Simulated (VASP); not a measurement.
CmAs, 2 atoms in the cell. It takes space group Fm-3m (No. 225, cubic). Conventional cell: a = 5.901 Å, b = 5.901 Å, c = 5.901 Å, α = 90.00°, β = 90.00°, γ = 90.00°. Cm (site symmetry m-3m) has 6 As at 2.95 Å within 3.9 Å. As (site symmetry m-3m) has 6 Cm at 2.95 Å within 3.9 Å. 

* Program: VASP 6.6.1
* Task: single point
* Functional: PBE
* Potentials or basis: VASP PAW PBE potentials, release 64 (Cm, As)
* Cutoff: 520 eV
* k mesh: 6 × 6 × 6
* Occupations: gaussian, width 0.05 eV
* Spin: collinear spin
* Starting moments: [7.0, 0.0] μB
* Dipole correction: no
* Further INCAR settings: ALGO = Normal; EDIFF = 1e-06; NBANDS = 22

Potentials or basis: VASP PAW PBE potentials, release 64 (Cm, As).

Launch:

```console
$ cat potpaw_PBE.64/Cm/POTCAR potpaw_PBE.64/As/POTCAR > POTCAR
$ mpirun -np 1 vasp_std > vasp.out
```

Hardware: 1 thread of Intel(R) Xeon(R) Platinum 8559C (Emerald Rapids), on a shared host.

How long does it take, and how much memory?

Wall time 46 s on 1 thread of Intel(R) Xeon(R) Platinum 8559C (Emerald Rapids), with other jobs on the host, peak memory 0.23 GiB. Counts: scf iterations 23, k points 16.
